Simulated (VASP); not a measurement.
A run of VASP 6.6.1:

The input INCAR:

```
SYSTEM = RaCl2
ALGO     = Normal         ! electronic algorithm
EDIFF    = 1E-6           ! SCF threshold, eV
EDIFFG   = -0.04          ! ionic threshold
ENCUT    = 600            ! plane-wave cutoff, eV
GGA      = PE             ! functional
IBRION   = 2              ! ionic algorithm
ISIF     = 4              ! what is computed and relaxed
ISMEAR   = 0              ! smearing method
LASPH    = .TRUE.         ! aspherical terms in the spheres
LCHARG   = .FALSE.        ! write CHGCAR
LREAL    = .FALSE.        ! projectors in reciprocal space
LWAVE    = .FALSE.        ! write WAVECAR
NELM     = 100            ! most SCF steps
NSW      = 60             ! ionic steps
PREC     = Accurate       ! precision mode
SIGMA    = 0.05           ! smearing width, eV
```

KPOINTS

```
k-points
0
G
  6 6 4
  0 0 0
```

Contents of POSCAR:

```
RaCl2
1.0
    4.8073091933      0.0000000000      0.0000000000
   -2.4036545966      4.1632518852      0.0000000000
    0.0000000000      0.0000000000      7.7551874721
Ra Cl
1 2
Direct
    0.0000000000      0.0000000000      0.0000000000
    0.3333333333      0.6666666667      0.2520000000
    0.6666666667      0.3333333333      0.7480000000
```

Potentials or basis: VASP PAW PBE potentials, release 64 (Ra_sv, Cl).

The run is started by

```bash
$ cat potpaw_PBE.64/Ra_sv/POTCAR potpaw_PBE.64/Cl/POTCAR > POTCAR
$ mpirun -np 1 vasp_std > vasp.out
```

Hardware: 1 thread of Intel(R) Xeon(R) 6975P-C (Granite Rapids), with other jobs on the host.

Task: Estimate the wall time of this run.

Result: Run time: 3.2 min on 1 thread of Intel(R) Xeon(R) 6975P-C (Granite Rapids) (shared host), peak memory 0.38 GiB. Counts: scf iterations 70, k points 24, ion steps 7.
